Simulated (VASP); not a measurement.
Input of a VASP 6.6.1 run:

The input INCAR:

```
PREC = Accurate ; ENCUT = 500
EDIFF = 1E-6 ; ISMEAR = 0
SIGMA = 0.15 ; LREAL = False
LASPH = True ; NELM = 120
ALGO = Normal ; ISIF = 2
LWAVE = False ; LCHARG = False
GGA = PE ; NBANDS = 30
GGA_COMPAT = False
```

KPOINTS

```
Automatic mesh
0
Gamma
  3 3 3
```

Contents of POSCAR:

```
ZrInSe3
1.0
    5.1596743917      0.0000000000      0.0000000000
    0.0000000000      5.1596743917      0.0000000000
    0.0000000000      0.0000000000      5.1614587500
Zr In Se
1 1 3
Direct
    0.0000000000      0.0000000000      0.0000000000
    0.5000000000      0.5000000000      0.5000000000
    0.5000000000      0.5000000000      0.0000000000
    0.5000000000      0.0000000000      0.5000000000
    0.0000000000      0.5000000000      0.5000000000
```

Potentials or basis: VASP PAW PBE potentials, release 64 (Zr_sv, In_d, Se).

The run is started by

```console
$ cat potpaw_PBE.64/Zr_sv/POTCAR potpaw_PBE.64/In_d/POTCAR potpaw_PBE.64/Se/POTCAR > POTCAR
$ mpirun -np 1 vasp_std > vasp.out
```

**Question.** Predict the band gap on the k mesh.

**Answer.** Zero (an odd number of electrons rules out a gap without spin polarisation).

**Question.** Predict the pressure.

**Answer.** -0.5 GPa.

Caveat: the k points lie up to 0.41 Å⁻¹ apart, too coarse for converged energies and pressures of a metal; spin-orbit coupling is left out, which moves the levels of the heavy elements; an odd number of electrons without spin polarisation forces a metal; a magnetic or distorted state may lie lower.

Run time: the PBE single point behind this (5 atoms in its input) needed 32 s on one MPI rank of Intel Xeon 8481C. The host was shared with other jobs, which can slow a run.
